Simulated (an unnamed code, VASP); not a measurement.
**Al3GaN4: VASP beside the unnamed code**

```
Al Ga N
1.0
    -5.04341    0.00000   -0.00011
     0.00000   -3.13007    0.00000
    -3.53686    0.00000   10.83590
Al Ga N
6 2 8
Direct
  0.00391 0.50000 0.70836
  0.35391 0.50000 0.20836
  0.96961 0.50000 0.04210
  0.61961 0.50000 0.54210
  0.44553 0.00000 0.79055
  0.79553 0.00000 0.29055
  0.83012 0.00000 0.95780
  0.18012 0.00000 0.45780
  0.21832 0.00000 0.95786
  0.56832 0.00000 0.45786
  0.38175 0.50000 0.70828
  0.73175 0.50000 0.20828
  0.34352 0.50000 0.04480
  0.99352 0.50000 0.54480
  0.82532 0.00000 0.78785
  0.17532 0.00000 0.28785
```

Alike in both runs: task single point; functional PBEsol; k mesh 5 × 7 × 2; occupations gaussian, width 0.05 eV; no spin polarisation.

```csv
,VASP,unnamed code
version,VASP 6.6.1,unnamed code
potentials or method,"VASP PAW PBE potentials, release 64 (Al, Ga_d, N)","scalar-relativistic, plane waves, PAW"
plane-wave cutoff (eV),520,420
valence electrons in the cell,84,84
```

|  | VASP | unnamed code | unnamed code less VASP |
| --- | --- | --- | --- |
| pressure (GPa) | 9.0 | 9.0 | 0.00 |
| traceless stress, the component that is largest in VASP (GPa) | -5.96 | -5.94 | +0.019 |
| rms of the force components (eV/Å) | 1.726 | 1.718 | -0.0083 |

VASP's potentials were made for PBE, not for PBEsol. Atom by atom the forces differ by 0.010 eV/Å (rms over components). The functional is the same, so the differences come from potentials, cutoffs and numerics.

Time and hardware:

|  | VASP | unnamed code |
| --- | --- | --- |
| wall time | not given | 6 s |
| run on | 1 core | 2 threads |
| processor | AMD EPYC 7R43 (Zen 3) | Intel Xeon 6975P-C (Granite Rapids) |
| launch command | `mpirun -np 1 vasp_std > vasp.out` | `dft run input.yaml --threads 2 --pin off --max-ram 5120MiB --backend cpu --events-out ev --progress --plain --runs-dir out` |

Each time is that of a single run on a shared host, so it is rough. A run may also have computed things that aren't shown. The unnamed code was a development build. These times show the scale of the cost.
